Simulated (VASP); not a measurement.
Here is a VASP 6.6.1 calculation.

File INCAR:

```
  PREC = Accurate
  ENCUT = 600
  EDIFF = 1E-6
  ISMEAR = 0
  SIGMA = 0.02
  LREAL = F
  LASPH = T
  NELM = 120
  ALGO = Normal
  ISIF = 2
  LWAVE = F
  LCHARG = T
  GGA = PE
  LELF = T
  LVHAR = T
  NBANDS = 16
  GGA_COMPAT = F
```

KPOINTS

```
Automatic mesh
0
Gamma
  12 12 12
```

The input POSCAR:

```
CuI
1.0
    0.0000000000      3.0315000000      3.0315000000
    3.0315000000      0.0000000000      3.0315000000
    3.0315000000      3.0315000000      0.0000000000
Cu I
1 1
Direct
    0.2500000000      0.2500000000      0.2500000000
    0.0000000000      0.0000000000      0.0000000000
```

Potentials or basis: VASP PAW PBE potentials, release 64 (Cu, I).

Run with:

```console
$ cat potpaw_PBE.64/Cu/POTCAR potpaw_PBE.64/I/POTCAR > POTCAR
$ mpirun -np 1 vasp_std > vasp.out
```

Q: Estimate the band gap on the k mesh.

A: 1.14 eV.

Q: What does it give for the pressure?

A: 0.3 GPa.

Caveat: spin-orbit coupling is left out, which moves the levels of the heavy elements. A k mesh can miss the band edges.

The PBE single point behind this (2 atoms in its input) needed 1.7 min of wall time on one MPI rank of Intel Xeon 8481C. The host was shared, so the time is rough.
